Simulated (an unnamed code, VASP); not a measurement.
# AlN: VASP beside the unnamed code

INCAR

```
  PREC = Accurate
  ENCUT = 520
  EDIFF = 1E-6
  ISMEAR = 0
  SIGMA = 0.05
  LREAL = False
  LASPH = True
  NELM = 80
  ALGO = Normal
  ISIF = 2
  LWAVE = False
  LCHARG = True
  GGA = CA
  LELF = True
  LVHAR = True
  NBANDS = 26
```

The input KPOINTS:

```
Automatic mesh
0
Gamma
  8 6 4
```

The input POSCAR:

```
AlN
1.0
   -1.6378403119      2.8368226349      0.0000000000
    0.0000000000      0.0000000000      4.1006264518
    4.9135209358      2.8368226349      0.0000000000
Al N
4 4
Direct
    0.3688673746      0.7500000000      0.1229557916
    1.0000000000      0.7500000000      0.6666666667
    0.0000000000      0.2500000000      0.3333333333
    0.5000000000      0.2500000000      0.8333333333
    0.5000000000      0.2500000000      0.1666666667
    1.0000000000      0.2500000000      0.6666666667
    0.0000000000      0.7500000000      0.3333333333
    0.5000000000      0.7500000000      0.8333333333
```

Input for the unnamed code:

```yaml
crystal:
  lattice:
    - [-1.6378403119, 2.8368226349, 0.0]
    - [0.0, 0.0, 4.1006264518]
    - [4.9135209358, 2.8368226349, 0.0]
  atoms:
    - { symbol: Al, position: [0.3688673746, 0.75, 0.1229557916] }
    - { symbol: Al, position: [1.0, 0.75, 0.6666666667] }
    - { symbol: Al, position: [0.0, 0.25, 0.3333333333] }
    - { symbol: Al, position: [0.5, 0.25, 0.8333333333] }
    - { symbol: "N", position: [0.5, 0.25, 0.1666666667] }
    - { symbol: "N", position: [1.0, 0.25, 0.6666666667] }
    - { symbol: "N", position: [0.0, 0.75, 0.3333333333] }
    - { symbol: "N", position: [0.5, 0.75, 0.8333333333] }
basis:
  ecutwfc: 420
kpoints:
  mp_grid: { grid: [8, 6, 4] }
hamiltonian:
  xc: lda
  pseudopotentials: { kind: paw, paw: { folder: soft_1 } }
scf:
  occupations: { method: gaussian, width: 0.05 }
output:
  forces: true
  stress: true
  eigenvalues: true
```

Alike in both runs: task single point; functional LDA; k mesh 8 × 6 × 4; occupations gaussian, width 0.05 eV; no spin polarisation.

```csv
,VASP,unnamed code
version,VASP 6.6.1,unnamed code
potentials or method,"VASP PAW LDA potentials, release 64 (Al, N)","scalar-relativistic, plane waves, PAW"
plane-wave cutoff (eV),520,420
valence electrons in the cell,32,32
```

```tsv
	VASP	unnamed code	unnamed code less VASP
gap on the k mesh at the Fermi level (eV)	2.76	2.76	0.000
least direct gap on the mesh (eV)	2.76	2.76	0.000
pressure (GPa)	7.3	6.5	-0.83
traceless stress, the component that is largest in VASP (GPa)	14.57	13.97	-0.605
rms of the force components (eV/Å)	1.541	1.511	-0.0296
```

The unnamed code warns that its potentials were made for another functional, while VASP's fit it. LDA's correlation is that of Perdew and Zunger in VASP and of Perdew and Wang (1992) in the unnamed code. Atom by atom the forces differ by 0.036 eV/Å (rms over components).

Run times:

- unnamed code: 10 s of wall time on 2 threads of an Arm Neoverse N1, started by `dft run input.yaml --threads 2 --pin off --max-ram 4096MiB --backend cpu --events-out ev --progress --plain --runs-dir out`.

Each run was timed once on a shared host, so it is rough. A time includes anything else that the run computed. The unnamed code was a development build. These times show the scale of the cost.
